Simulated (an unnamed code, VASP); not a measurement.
Two plane-wave programs on Ga2Sb2CO

The input INCAR:

```
SYSTEM = Ga2Sb2CO
PREC     = Accurate       ! precision mode
ENCUT    = 520            ! plane-wave cutoff, eV
EDIFF    = 1E-7           ! SCF threshold, eV
ISMEAR   = 0              ! smearing method
SIGMA    = 0.1            ! smearing width, eV
LREAL    = .False.        ! projectors in reciprocal space
LASPH    = .True.         ! aspherical terms in the spheres
NELM     = 60             ! most SCF steps
ALGO     = Normal         ! electronic algorithm
ISIF     = 2              ! what is computed and relaxed
LWAVE    = .False.        ! write WAVECAR
LCHARG   = .True.         ! write CHGCAR
LDIPOL   = .True.       
IDIPOL   = 3            
DIPOL    = 0.5 0.5 0.353
GGA      = PE             ! functional
IVDW     = 12             ! dispersion correction
LELF     = .True.         ! ELF
LVHAR    = .True.       
LVACPOTAV= .True.       
NBANDS   = 32             ! bands
```

The input KPOINTS:

```
Automatic mesh
0
Gamma
  6 6 1
  0 0 0
```

File POSCAR:

```
Ga2Sb2CO
1.0
    4.3343814621      0.0000000000      0.0000000000
   -2.1671907311      3.7536844559      0.0000000000
    0.0000000000      0.0000000000     23.3197422777
Sb Ga O C
2 2 1 1
Direct
    0.0000000000      0.0000000000      0.1715284823
    0.3333333333      0.6666666667      0.3301590654
    0.3333333333      0.6666666667      0.2094685204
    0.6666666667      0.3333333333      0.3632005095
    0.8888888889      0.4444444444      0.4961350833
    0.8888888889      0.4444444444      0.5454495220
```

Input for the unnamed code:

```yaml
crystal:
  lattice:
    - [4.3343814621, 0.0, 0.0]
    - [-2.1671907311, 3.7536844559, 0.0]
    - [0.0, 0.0, 23.3197422777]
  atoms:
    - { symbol: Sb, position: [0.0, 0.0, 0.1715284823] }
    - { symbol: Ga, position: [0.3333333333, 0.6666666667, 0.2094685204] }
    - { symbol: Sb, position: [0.3333333333, 0.6666666667, 0.3301590654] }
    - { symbol: Ga, position: [0.6666666667, 0.3333333333, 0.3632005095] }
    - { symbol: O, position: [0.8888888889, 0.4444444444, 0.4961350833] }
    - { symbol: C, position: [0.8888888889, 0.4444444444, 0.545449522] }
basis:
  ecutwfc: 420
kpoints:
  mp_grid: { grid: [6, 6, 1] }
hamiltonian:
  xc: pbe
  pseudopotentials: { kind: paw, paw: { folder: soft_1 } }
  dispersion: d3bj
scf:
  occupations: { method: gaussian, width: 0.1 }
output:
  forces: true
  eigenvalues: true
efield:
  axis: 3
  dipole_correction: true
  ramp_width: 0.04
```

Alike in both runs: task single point; functional PBE; dispersion D3(BJ); k mesh 6 × 6 × 1; occupations gaussian, width 0.1 eV; no spin polarisation.

|  | VASP | unnamed code |
| --- | --- | --- |
| version | VASP 6.6.1 | unnamed code |
| potentials or method | VASP PAW PBE potentials, release 64 (Sb, Ga_d, O, C) | scalar-relativistic, plane waves, PAW |
| plane-wave cutoff (eV) | 520 | 420 |
| valence electrons in the cell | 46 | 66 |

The unnamed code gave:

* gap on the k mesh at the Fermi level (eV): 0.05
* least direct gap on the mesh (eV): 0.10
* rms of the force components (eV/Å): 0.502

Problem. What did VASP give for the same quantities?

Solution. gap on the k mesh at the Fermi level (eV): 0.05; least direct gap on the mesh (eV): 0.10; rms of the force components (eV/Å): 0.234.

One of these differences is far larger than is usual between the two programs; its cause wasn't traced. VASP's potentials hold 46 valence electrons a cell and the unnamed code's 66, so a difference there can come from the potentials and not from the codes.

Neither program's run includes spin-orbit coupling. Noted on VASP's run: the standard files for N, O and F lose accuracy on very short bonds.

Time and hardware:

- unnamed code: 21 s of wall time on 1 thread of an Arm Neoverse V2, started by `dft run input.yaml --threads 1 --pin off --max-ram 3072MiB --backend cpu --events-out ev --progress --plain --runs-dir out`.

Each time is that of a single run on a shared host, so it is rough. A time includes anything else that the run computed. The unnamed code was a development build.
